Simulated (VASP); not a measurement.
# WS2 in VASP: a series of runs

WS2 is run at these levels: PBE+D3(BJ); tasks: single point.

All numbers are computed with VASP 6.6.1; they aren't measurements. Logs are shortened: lines on timing, memory, paths and dates and some standing lists are left out, and cuts for length are marked.

## (1) The cell of the first run

The cell holds a slab with vacuum, 3 atoms: a = 3.158 Å, b = 3.158 Å, c = 20.067 Å, α = 90.00°, β = 90.00°, γ = 120.00°.

## (2) Single point, PBE+D3(BJ)

Input file INCAR:

```
SYSTEM = WS2
  PREC = Accurate
  ENCUT = 400
  EDIFF = 1E-6
  ISMEAR = 0
  SIGMA = 0.05
  LREAL = .False.
  LASPH = .True.
  NELM = 120
  ALGO = Normal
  ISIF = 2
  LWAVE = .False.
  LCHARG = .True.
  LDIPOL = .True.
  IDIPOL = 3
  DIPOL = 0.5 0.5 0.500
  GGA = PE
  IVDW = 12
  LELF = .True.
  LVHAR = .True.
  LVACPOTAV = .True.
  NBANDS = 20
  GGA_COMPAT = .False.
  NELMDL = -8
```

Input file KPOINTS:

```
Automatic mesh
0
Gamma
  12 12 1
  0 0 0
```

Input file POSCAR:

```
WS2
1.0
    3.1575873063      0.0000000000      0.0000000000
   -1.5787936532      2.7345508219      0.0000000000
    0.0000000000      0.0000000000     20.0668446977
W S
1 2
Direct
    0.0000000000      0.0000000000      0.5000000001
    0.3333333333      0.6666666667      0.5797796655
    0.6666666667      0.3333333333      0.4202203344
```

Potentials or basis: VASP PAW PBE potentials, release 64 (W_sv, S).

Launch:

```console
$ cat potpaw_PBE.64/W_sv/POTCAR potpaw_PBE.64/S/POTCAR > POTCAR
$ mpirun -np 1 vasp_std > vasp.out
```

OUTCAR:

```text
SYSTEM = WS2
   PREC = Accurate
   ENCUT = 400
   EDIFF = 1E-6
   ISMEAR = 0
   LREAL = .False.
   LASPH = .True.
   NELM = 120
   ISIF = 2
   GGA = PE
   IVDW = 12
   NELMDL = -8
 IVDW          = 12

 ion  position               nearest neighbor table
   1  0.000  0.000  0.500-   2 2.43   2 2.43   2 2.43   3 2.43   3 2.43   3 2.43
   2  0.333  0.667  0.580-   1 2.43   1 2.43   1 2.43
   3  0.667  0.333  0.420-   1 2.43   1 2.43   1 2.43

  LATTYP: Found a hexagonal cell.
 ALAT       =     3.1575873063
 C/A-ratio  =     6.3551195109

  Lattice vectors:

 A1 = (   3.1575873063,   0.0000000000,   0.0000000000)
 A2 = (  -1.5787936532,   2.7345508219,   0.0000000000)
 A3 = (   0.0000000000,   0.0000000000,  20.0668446977)

Analysis of symmetry for initial positions (statically):
=====================================================================
 Subroutine PRICEL returns:
 Original cell was already a primitive cell.

 Routine SETGRP: Setting up the symmetry group for a
 hexagonal supercell.

 Subroutine GETGRP returns: Found 12 space group operations
 (whereof 12 operations were pure point group operations)
 out of a pool of 24 trial point group operations.

The static configuration has the point symmetry D_3d.

Analysis of symmetry for dynamics (positions and initial velocities):
=====================================================================
 Subroutine PRICEL returns:
 Original cell was already a primitive cell.

 Routine SETGRP: Setting up the symmetry group for a
 hexagonal supercell.

 Subroutine GETGRP returns: Found 12 space group operations
 (whereof 12 operations were pure point group operations)
 out of a pool of 24 trial point group operations.

The dynamic configuration has the point symmetry D_3d.

 Subroutine INISYM returns: Found 12 space group operations
 (whereof 12 operations are pure point group operations),
 and found     1 'primitive' translations

----------------------------------------------------------------------------------------

                                     Primitive cell

  volume of cell :     173.2688

  direct lattice vectors                    reciprocal lattice vectors
     3.157587306  0.000000000  0.000000000     0.316697498  0.182845386  0.000000000
    -1.578793653  2.734550822  0.000000000     0.000000000  0.365690772  0.000000000
     0.000000000  0.000000000 20.066844698     0.000000000  0.000000000  0.049833445

  length of vectors
     3.157587306  3.157587306 20.066844698     0.365690772  0.365690772  0.049833445

  position of ions in fractional coordinates (direct lattice)
     0.000000000  0.000000000  0.500000000
     0.333333333  0.666666667  0.579779665
     0.666666667  0.333333333  0.420220334

  ion indices of the primitive-cell ions
   primitive index   ion index
                 1           1
                 2           2
                 3           3

----------------------------------------------------------------------------------------

 KPOINTS: Automatic mesh

Automatic generation of k-mesh.
 Grid dimensions read from file:
 generate k-points for:   12   12    1

 Generating k-lattice:

  Cartesian coordinates                     Fractional coordinates (reciprocal lattice)
     0.026391458  0.015237115  0.000000000     0.083333333  0.000000000  0.000000000
     0.000000000  0.030474231  0.000000000     0.000000000  0.083333333  0.000000000
     0.000000000  0.000000000  0.049833445     0.000000000  0.000000000  1.000000000

  Length of vectors
     0.030474231  0.030474231  0.049833445

  Shift w.r.t. Gamma in fractional coordinates (k-lattice)
     0.000000000  0.000000000  0.000000000

 Subroutine IBZKPT returns following result:
 ===========================================

 Found     19 irreducible k-points:

 Following reciprocal coordinates:
            Coordinates               Weight
  0.000000  0.000000  0.000000      1.000000
  0.083333 -0.000000  0.000000      6.000000
  0.166667 -0.000000  0.000000      6.000000
  0.250000  0.000000  0.000000      6.000000
  0.333333  0.000000  0.000000      6.000000
  0.416667 -0.000000  0.000000      6.000000
[... 11 lines left out ...]
  0.333333  0.250000  0.000000     12.000000
  0.333333  0.333333  0.000000      2.000000
   k-points           NKPTS =     19   k-points in BZ     NKDIM =     19   number of bands    NBANDS=     20
   number of dos      NEDOS =    301   number of ions     NIONS =      3
   total plane-waves  NPLWV =  80640
   dimension x,y,z NGX =    24 NGY =   24 NGZ =  140
   dimension x,y,z NGXF=    48 NGYF=   48 NGZF=  280
   ions per type =               1   2
   NGX,Y,Z   is equivalent  to a cutoff of  12.64, 12.64, 11.60 a.u.
   NGXF,Y,Z  is equivalent  to a cutoff of  25.27, 25.27, 23.20 a.u.
 SYSTEM =  WS2
   PREC   = accura    normal or accurate (medium, high low for compatibility)
   ISTART =      0    job   : 0-new  1-cont  2-samecut
   ICHARG =      2    charge: 1-file 2-atom 10-const
   ISPIN  =      1    spin polarized calculation?
   LNONCOLLINEAR =      F non collinear calculations
   LSORBIT =      F    spin-orbit coupling
   LASPH  =      T    aspherical Exc in radial PAW
   ENCUT  =  400.0 eV  29.40 Ry    5.42 a.u.   5.15  5.15 32.72*2*pi/ulx,y,z
   NELM   =    120;   NELMIN=  2; NELMDL= -8     # of ELM steps
   EDIFF  = 0.1E-05   stopping-criterion for ELM
   LREAL  =      F    real-space projection
[... 7 lines left out ...]
   TEBEG  =    0.0;   TEEND  =   0.0 temperature during run
   PSTRESS=    0.0 pullay stress
   NELECT =      26.0000    total number of electrons
   NUPDOWN=      -1.0000    fix difference up-down
   EMIN   =  10.00;   EMAX   =-10.00  energy-range for DOS
   EFERMI =   0.00;   METHOD = LEGACY
   ISMEAR =     0;   SIGMA  =   0.05  broadening in eV -4-tet -1-fermi 0-gaus
   EFERMI_NEDOS =   21; number of points for ismear=-14 and -15
   IALGO  =     38    algorithm
   IMIX   =      4    mixing-type and parameters
     AMIX     =   0.40;   BMIX     =  1.00
     AMIX_MAG =   1.60;   BMIX_MAG =  1.00
  volume/ion in A,a.u.               =      57.76       389.76
  Fermi-wavevector in a.u.,A,eV,Ry     =   0.869946  1.643960 10.296979  0.756807
  Thomas-Fermi vector in A             =   1.988841
   LORBIT       =      0    0 simple, 1 ext, 2 COOP (PROOUT), +10 PAW based schemes
   GGA     = PE    functional components
   LHFCALC =     F    Hartree Fock is set to
   AEXX    =    0.0000 exact exchange contribution
   IVDW    =    12    specifies the selected vdW correction
   LEPSILON=     F    determine dielectric tensor
   LRPA    =     F    only Hartree local field effects (RPA)
 non-spin polarized calculation
 Gauss-broadening in eV      SIGMA  =   0.05
  energy-cutoff  :      400.00
  volume of cell :      173.27
 maximum number of plane-waves:      3167
 NGX is ok and might be reduce to    24
   NGX = 11   NGY = 11   NGZ = 65

 number of electron      25.9999996 magnetization

 dipolmoment           0.000000      0.000000     -0.000000 electrons x Angstroem

 Free energy of the ion-electron system (eV)
  ---------------------------------------------------
  ext. energy  EPLUGINS =         0.00000000
  ---------------------------------------------------
  free energy    TOTEN  =       -22.76125616 eV

  energy without entropy =      -22.75834603  energy(sigma->0) =      -22.75980110

 E-fermi :  -0.9815     XC(G=0):  -3.9024

 val. band max:       -1.0706051055   @ k =   0.3333   0.2500   0.0000
 cond. band min:      -0.9791098876   @ k =   0.1667   0.1667   0.0000
 fundamental gap:      0.0914952179
 Fermi energy:        -0.9815118677

 k-point     1 :       0.0000    0.0000    0.0000
  band No.  band energies     occupation
      1     -75.9424      2.00000
      2     -40.0911      2.00000
      3     -40.0611      2.00000
      4     -40.0611      2.00000
      5     -16.5472      2.00000
      6     -15.0857      2.00000
[... 12 lines left out ...]
     19       3.4283      0.00000
     20       4.1999      0.00000

 k-point     2 :       0.0833   -0.0000    0.0000
  band No.  band energies     occupation
      1     -75.9411      2.00000
      2     -40.0869      2.00000
      3     -40.0854      2.00000
      4     -40.0668      2.00000
      5     -16.4240      2.00000
      6     -15.0484      2.00000
[... 12 lines left out ...]
     19       3.6025      0.00000
     20       4.3708      0.00000

 k-point     3 :       0.1667   -0.0000    0.0000
  band No.  band energies     occupation
      1     -75.9377      2.00000
      2     -40.1517      2.00000
      3     -40.0823      2.00000
      4     -40.0747      2.00000
      5     -16.0720      2.00000
      6     -14.9425      2.00000
[... 12 lines left out ...]
     19       4.0837      0.00000
     20       4.8153      0.00000

 k-point     4 :       0.2500    0.0000    0.0000
  band No.  band energies     occupation
      1     -75.9330      2.00000
      2     -40.2409      2.00000
      3     -40.1034      2.00000
      4     -40.0583      2.00000
      5     -15.5512      2.00000
      6     -14.7779      2.00000
[... 12 lines left out ...]
     19       4.7930      0.00000
     20       5.3998      0.00000

 k-point     5 :       0.3333    0.0000    0.0000
  band No.  band energies     occupation
      1     -75.9284      2.00000
      2     -40.3287      2.00000
      3     -40.1244      2.00000
      4     -40.0418      2.00000
      5     -15.0216      2.00000
      6     -14.5164      2.00000
[... 12 lines left out ...]
     19       5.2611      0.00000
     20       5.3860      0.00000
[... 238 lines left out ...]
      6     -13.8906      2.00000
[... 12 lines left out ...]
     19       5.1629      0.00000
     20       7.3493      0.00000

 k-point    17 :       0.2500    0.2500    0.0000
  band No.  band energies     occupation
      1     -75.9237      2.00000
      2     -40.3489      2.00000
      3     -40.2141      2.00000
      4     -40.0254      2.00000
      5     -14.3579      2.00000
      6     -14.2720      2.00000
[... 12 lines left out ...]
     19       6.1984      0.00000
     20       6.2644      0.00000

 k-point    18 :       0.3333    0.2500    0.0000
  band No.  band energies     occupation
      1     -75.9220      2.00000
      2     -40.3520      2.00000
      3     -40.2508      2.00000
      4     -40.0194      2.00000
      5     -14.2527      2.00000
      6     -13.9929      2.00000
[... 12 lines left out ...]
     19       6.2347      0.00000
     20       7.0786      0.00000

 k-point    19 :       0.3333    0.3333    0.0000
  band No.  band energies     occupation
      1     -75.9214      2.00000
      2     -40.3088      2.00000
      3     -40.3088      2.00000
      4     -40.0172      2.00000
      5     -14.0558      2.00000
      6     -14.0558      2.00000
[... 12 lines left out ...]
     19       7.4222      0.00000
     20       7.4756      0.00000

------------------------ aborting loop because EDIFF is reached ----------------------------------------

 Edisp (eV)   -0.92939

 E8    (eV) :    -0.4182

  FORCE on cell =-STRESS in cart. coord.  units (eV):
  Direction    XX          YY          ZZ          XY          YZ          ZX
  --------------------------------------------------------------------------------------
  -------------------------------------------------------------------------------------
  Total      -0.00007    -0.00007     0.00267     0.00000    -0.00000     0.00000
  in kB      -0.00067    -0.00067     0.02472     0.00000    -0.00000     0.00000
  external pressure =        0.01 kB  Pullay stress =        0.00 kB

 VOLUME and BASIS-vectors are now :
 -----------------------------------------------------------------------------
  energy-cutoff  :      400.00
  volume of cell :      173.27
      direct lattice vectors                 reciprocal lattice vectors
     3.157587306  0.000000000  0.000000000     0.316697498  0.182845386  0.000000000
    -1.578793653  2.734550822  0.000000000     0.000000000  0.365690772  0.000000000
     0.000000000  0.000000000 20.066844698     0.000000000  0.000000000  0.049833445

 POSITION                                       TOTAL-FORCE (eV/Angst)
 -----------------------------------------------------------------------------------
      0.00000      0.00000     10.03342        -0.000000      0.000000      0.000000
     -0.00000      1.82303     11.63435         0.000000      0.000000      0.010788
      1.57879      0.91152      8.43250        -0.000000     -0.000000     -0.010788
 -----------------------------------------------------------------------------------
    total drift:                               -0.000000      0.000000     -0.000003

  FREE ENERGIE OF THE ION-ELECTRON SYSTEM (eV)
  ---------------------------------------------------
  free  energy   TOTEN  =       -23.6906428880 eV

  energy  without entropy=      -23.6877327612  energy(sigma->0) =      -23.68918782

 vacuum level on the upper side and lower side of the slab         3.864         3.864
```

Wall time 94 s (1 thread of Intel Xeon 8481C, shared host); peak memory 0.28 GiB.

Results:

| Item | Value |
| --- | --- |
| Free energy | -23.6906 eV |
| Largest force | 0.011 eV/Å |
| Band gap on the k mesh | zero (bands 13 and 14 overlap by 0.99 eV) |
| Dispersion energy per atom | -0.310 eV |

Forces on the atoms (eV/Å):
```
W    0.000  0.000  0.000
S    0.000  0.000  0.011
S    0.000  0.000 -0.011
```

Caveat: spin-orbit coupling is left out, which moves the levels of the heavy elements.

## (3) Single point, PBE+D3(BJ)

This run uses another cell than the first one.

Input file INCAR:

```
SYSTEM = WS2
PREC = Accurate ; ENCUT = 400
EDIFF = 1E-6 ; ISMEAR = 0
SIGMA = 0.05 ; LREAL = .False.
LASPH = .True. ; NELM = 120
ALGO = Normal ; ISIF = 2
LWAVE = .False. ; LCHARG = .True.
LDIPOL = .True. ; IDIPOL = 3
DIPOL = 0.5 0.5 0.500 ; GGA = PE
IVDW = 12 ; LELF = .True.
LVHAR = .True. ; LVACPOTAV = .True.
NBANDS = 20 ; GGA_COMPAT = .False.
NELMDL = -8
```

Input file KPOINTS:

```
regular mesh
0
Gamma
  12 12 1
  0 0 0
```

Input file POSCAR:

```
WS2
1.0
    3.6158755200      0.0000000000      0.0000000000
   -1.8079377600      3.1314400600      0.0000000000
    0.0000000000      0.0000000000     20.0668446977
W S
1 2
Direct
    0.0000000000      0.0000000000      0.5000000000
    0.3333333300      0.6666666700      0.5764157182
    0.6666666700      0.3333333300      0.4235842818
```

Potentials or basis: VASP PAW PBE potentials, release 64 (W_sv, S).

Launch:

```console
$ cat potpaw_PBE.64/W_sv/POTCAR potpaw_PBE.64/S/POTCAR > POTCAR
$ mpirun -np 1 vasp_std > vasp.out
```

OUTCAR:

```text
SYSTEM = WS2
   PREC = Accurate
   ENCUT = 400
   EDIFF = 1E-6
   ISMEAR = 0
   LREAL = .False.
   LASPH = .True.
   NELM = 120
   ISIF = 2
   GGA = PE
   IVDW = 12
   NELMDL = -8
 IVDW          = 12

 ion  position               nearest neighbor table
   1  0.000  0.000  0.500-   2 2.59   3 2.59   3 2.59   2 2.59   3 2.59   2 2.59
   2  0.333  0.667  0.576-   1 2.59   1 2.59   1 2.59
   3  0.667  0.333  0.424-   1 2.59   1 2.59   1 2.59

  LATTYP: Found a hexagonal cell.
 ALAT       =     3.6158755200
 C/A-ratio  =     5.5496503092

  Lattice vectors:

 A1 = (   3.6158755200,   0.0000000000,   0.0000000000)
 A2 = (  -1.8079377600,   3.1314400600,   0.0000000000)
 A3 = (   0.0000000000,   0.0000000000,  20.0668446977)

Analysis of symmetry for initial positions (statically):
=====================================================================
 Subroutine PRICEL returns:
 Original cell was already a primitive cell.

 Routine SETGRP: Setting up the symmetry group for a
 hexagonal supercell.

 Subroutine GETGRP returns: Found 12 space group operations
 (whereof 12 operations were pure point group operations)
 out of a pool of 24 trial point group operations.
[... 163 lines left out ...]

 E-fermi :  -2.2621     XC(G=0):  -3.4156

 val. band max:       -2.2712179203   @ k =   0.0000   0.0000   0.0000
 cond. band min:      -2.2595123250   @ k =   0.2500   0.2500   0.0000
 fundamental gap:      0.0117055953
 Fermi energy:        -2.2620922243

 k-point     1 :       0.0000    0.0000    0.0000
  band No.  band energies     occupation
      1     -77.5258      2.00000
      2     -41.6521      2.00000
      3     -41.6521      2.00000
      4     -41.4450      2.00000
      5     -16.1194      2.00000
      6     -14.9854      2.00000
[... 426 lines left out ...]
     19       4.9988      0.00000
     20       4.9988      0.00000

------------------------ aborting loop because EDIFF is reached ----------------------------------------

 Edisp (eV)   -0.70701

 E8    (eV) :    -0.3181

  FORCE on cell =-STRESS in cart. coord.  units (eV):
  Direction    XX          YY          ZZ          XY          YZ          ZX
  --------------------------------------------------------------------------------------
  -------------------------------------------------------------------------------------
  Total      -9.70502    -9.70502    -5.94972     0.00000     0.00000     0.00000
  in kB     -68.43372   -68.43372   -41.95374     0.00000     0.00000     0.00000
  external pressure =      -59.61 kB  Pullay stress =        0.00 kB

 VOLUME and BASIS-vectors are now :
 -----------------------------------------------------------------------------
  energy-cutoff  :      400.00
  volume of cell :      227.21
      direct lattice vectors                 reciprocal lattice vectors
     3.615875520  0.000000000  0.000000000     0.276558193  0.159670947  0.000000000
    -1.807937760  3.131440060  0.000000000     0.000000000  0.319341894  0.000000000
     0.000000000  0.000000000 20.066844698     0.000000000  0.000000000  0.049833445

 POSITION                                       TOTAL-FORCE (eV/Angst)
 -----------------------------------------------------------------------------------
      0.00000      0.00000     10.03342         0.000000      0.000000      0.000000
     -0.00000      2.08763     11.56684         0.000000     -0.000000     -1.931805
      1.80794      1.04381      8.50000        -0.000000      0.000000      1.931805
 -----------------------------------------------------------------------------------
    total drift:                                0.000000      0.000000      0.000000

  FREE ENERGIE OF THE ION-ELECTRON SYSTEM (eV)
  ---------------------------------------------------
  free  energy   TOTEN  =       -22.4457805303 eV

  energy  without entropy=      -22.4421627485  energy(sigma->0) =      -22.44397164

 vacuum level on the upper side and lower side of the slab         3.026         3.026
```

Run time: 99 s. Hardware: 1 thread of Intel Xeon 8481C, shared host; peak memory 0.28 GiB.

What came out:

| Quantity | Value |
| --- | --- |
| Free energy | -22.4458 eV |
| Largest force | 1.932 eV/Å |
| Band gap on the k mesh | zero (bands 13 and 14 overlap by 0.79 eV) |
| Dispersion energy per atom | -0.236 eV |

Forces in eV/Å, atoms in the order of the input:
```
W    0.000  0.000  0.000
S    0.000  0.000 -1.932
S    0.000  0.000  1.932
```

Caveat: spin-orbit coupling is left out, which moves the levels of the heavy elements.

The gap in the log of VASP goes by the Fermi energy; the results here count the filled bands.